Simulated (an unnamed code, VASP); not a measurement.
# MgF2: VASP beside the unnamed code

```
Mg F
1.0
     5.01612    0.00000    0.00000
     0.00000    5.01612    0.00000
     0.00000    0.00000    5.01612
Mg F
4 8
Cartesian
  0.0000 2.5081 2.5081
  2.5081 2.5081 0.0000
  2.5081 0.0000 2.5081
  0.0000 0.0000 0.0000
  1.7046 0.8034 4.2127
  0.8034 4.2127 1.7046
  4.2127 1.7046 0.8034
  3.3115 3.3115 3.3115
  1.7046 1.7046 1.7046
  0.8034 3.3115 4.2127
  4.2127 0.8034 3.3115
  3.3115 4.2127 0.8034
```

Alike in both runs: functional PBE; k mesh 6 × 6 × 6; occupations gaussian, width 0.02 eV; no spin polarisation.

The unnamed code relaxed the structure, and its values are those at the end. VASP's run is a single point on that final structure, the one shown.

|  | VASP | unnamed code |
| --- | --- | --- |
| version | VASP 6.6.1 | unnamed code |
| potentials or method | VASP PAW PBE potentials, release 64 (Mg_sv, F), cutoff 750 eV | scalar-relativistic, plane waves, PAW |
| valence electrons in the cell | 96 | 96 |

|  | VASP | unnamed code | unnamed code less VASP |
| --- | --- | --- | --- |
| gap on the k mesh at the Fermi level (eV) | 6.70 | 6.72 | +0.016 |
| least direct gap on the mesh (eV) | 6.70 | 6.72 | +0.016 |
| pressure (GPa) | -0.6 | 0.0 | +0.58 |

Cost of the runs:

- unnamed code: 3.6 s of wall time on 8 threads of an Intel Xeon 6975P-C (Granite Rapids), started by `dft run input.yaml --threads 8 --pin off --max-ram 22528MiB --backend cpu --events-out ev --progress --plain --runs-dir out`.

Each time is that of a single run on a host shared with other jobs, which can slow it. The unnamed code's time covers its whole relaxation, of 4 steps. The unnamed code was a development build.
